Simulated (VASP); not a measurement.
Set up this calculation in VASP 6.6.1, as the native input.

```
Task                   : single point
Functional             : PBEsol
Potentials or basis    : VASP PAW PBE potentials, release 64 (Pt)
Cutoff                 : 520 eV
k mesh                 : 12 × 12 × 10
Occupations            : gaussian, width 0.1 eV
Spin                   : no spin polarisation
Dipole correction      : no
Further INCAR settings : ALGO = Fast; EDIFF = 1e-06; NBANDS = 28
```

The structure of Pt lies in POSCAR:

```
Pt
1.0
    4.3007411088      0.0000000000      0.0000000000
   -2.1503705544      3.7245510553      0.0000000000
    0.0000000000      0.0000000000      4.9606353735
Pt
4
Direct
    0.0000000000      0.0000000000      0.2500000000
    0.0000000000      0.0000000000      0.7500000000
    0.3333333333      0.6666666667      0.7500000000
    0.6666666667      0.3333333333      0.2500000000
```

This isn't the form of Pt at room conditions, which is fcc.

The input as run:

INCAR

```
  PREC = Accurate
  ENCUT = 520
  EDIFF = 1E-6
  ISMEAR = 0
  SIGMA = 0.1
  LREAL = False
  LASPH = True
  NELM = 60
  ALGO = Fast
  ISIF = 2
  LWAVE = False
  LCHARG = False
  GGA = PS
  NBANDS = 28
```

KPOINTS

```
Automatic mesh
0
Gamma
  12 12 10
```

Potentials or basis: VASP PAW PBE potentials, release 64 (Pt).

The run is started by

```sh
$ cat potpaw_PBE.64/Pt/POTCAR > POTCAR
$ mpirun -np 1 vasp_std > vasp.out
```

Results of the run:

```json
{"Pressure": "-0.4 GPa", "Band gap on the k mesh": "zero (bands 20 and 21 overlap by 1.65 eV)"}
```

Caveat: the PAW data sets were made with another functional, which shifts forces and pressure a little; spin-orbit coupling is left out, which moves the levels of the heavy elements.

Run time: 2 min on 1 thread of Intel(R) Xeon(R) Platinum 8559C (Emerald Rapids), on a shared host, peak memory 0.32 GiB.
